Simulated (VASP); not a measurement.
Input of a VASP 6.6.1 run:

File POSCAR:

```
Cu3O2
1.0
   -2.0229820000      2.0229820000      3.6736170000
    2.0229820000     -2.0229820000      3.6736170000
    2.0229820000      2.0229820000     -3.6736170000
Cu O
3 2
Direct
    0.0000000000      0.0000000000      0.0000000000
    0.7500000000      0.2500000000      0.5000000000
    0.2500000000      0.7500000000      0.5000000000
    0.5000000000      0.0000000000      0.5000000000
    0.0000000000      0.5000000000      0.5000000000
```

The input INCAR.step1:

```
PREC = Accurate
ENCUT = 520
ISMEAR = -1
SIGMA = 0.05
LREAL = False
LASPH = True
NELM = 60
NBANDS = 30
GGA = PE
ALGO = Normal
EDIFF = 1E-4
LWAVE = True
LCHARG = False
```

INCAR.step2

```
PREC = Accurate
ENCUT = 520
EDIFF = 1E-6
ISMEAR = -1
SIGMA = 0.05
LREAL = False
LASPH = True
NELM = 60
ALGO = Normal
ISIF = 2
LWAVE = False
LCHARG = False
METAGGA = R2SCAN
LMIXTAU = True
NBANDS = 30
ISTART = 1
```

KPOINTS

```
Automatic mesh
0
Gamma
  9 9 9
```

Potentials or basis: VASP PAW PBE potentials, release 64 (Cu, O).

Run with:

```bash
$ cat potpaw_PBE.64/Cu/POTCAR potpaw_PBE.64/O/POTCAR > POTCAR
$ cp INCAR.step1 INCAR
$ mpirun -np 1 vasp_std > vasp.out
$ cp INCAR.step2 INCAR
$ mpirun -np 1 vasp_std > vasp.out
```

(1) What does it give for the pressure?

(2) What does it give for the band gap on the k mesh?

## Answers

(1) -3.7 GPa.

(2) zero (an odd number of electrons rules out a gap without spin polarisation).

Caveat: the cell stands under tension; the PAW data sets were made with another functional, which shifts forces and pressure a little.

Timing: the r2SCAN single point behind this (5 atoms in its input) took 11 min on one MPI rank of AMD EPYC 7R13 (Zen 3). The host was shared with other jobs, which can slow a run.
